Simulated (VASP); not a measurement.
A run of VASP 6.6.1 is set up as follows.

File INCAR:

```
PREC     = Accurate       # precision mode
ENCUT    = 520            # plane-wave cutoff, eV
EDIFF    = 1E-6           # SCF threshold, eV
ISMEAR   = 0              # smearing method
SIGMA    = 0.02           # smearing width, eV
LREAL    = False          # projectors in reciprocal space
LASPH    = True           # aspherical terms in the spheres
NELM     = 100            # most SCF steps
ALGO     = Normal         # electronic algorithm
ISIF     = 2              # what is computed and relaxed
LWAVE    = False          # write WAVECAR
LCHARG   = False          # write CHGCAR
GGA      = PS             # functional
NBANDS   = 18             # bands
```

File KPOINTS:

```
Automatic mesh
0
Gamma
  6 6 4
```

File POSCAR:

```
N
1.0
    4.3671061469      0.0000000000      0.0000000000
   -2.1835530734      3.7820248642      0.0000000000
    0.0000000000      0.0000000000      6.9765725705
N
4
Direct
    0.3333333333      0.6666666667      0.3288344291
    0.3333333333      0.6666666667      0.1711655709
    0.6666666667      0.3333333333      0.8288344291
    0.6666666667      0.3333333333      0.6711655709
```

Potentials or basis: VASP PAW PBE potentials, release 64 (N).

Command:

```sh
$ cat potpaw_PBE.64/N/POTCAR > POTCAR
$ mpirun -np 1 vasp_std > vasp.out
```

(1) Estimate the pressure.

(2) What does it give for the largest force?

Answers

(1) 1.8 GPa.

(2) 1.869 eV/Å.

Caveat: the cell differs from its parent crystal (strain along c alone, the other axes held: -6.0 %, then relaxed in part); the standard files for N, O and F lose accuracy on very short bonds; the stress differs along the axes, from -0 to 6 GPa; this functional lacks dispersion, which holds the molecules together, so the pressure and a relaxed volume are unreliable; the PAW data sets were made with another functional, which shifts forces and pressure a little.

Timing: the PBEsol single point behind this (4 atoms in its input) took 21 s of wall time on one MPI rank of AMD EPYC 9R45 (Zen 5). The host was shared with other jobs, which can slow a run.
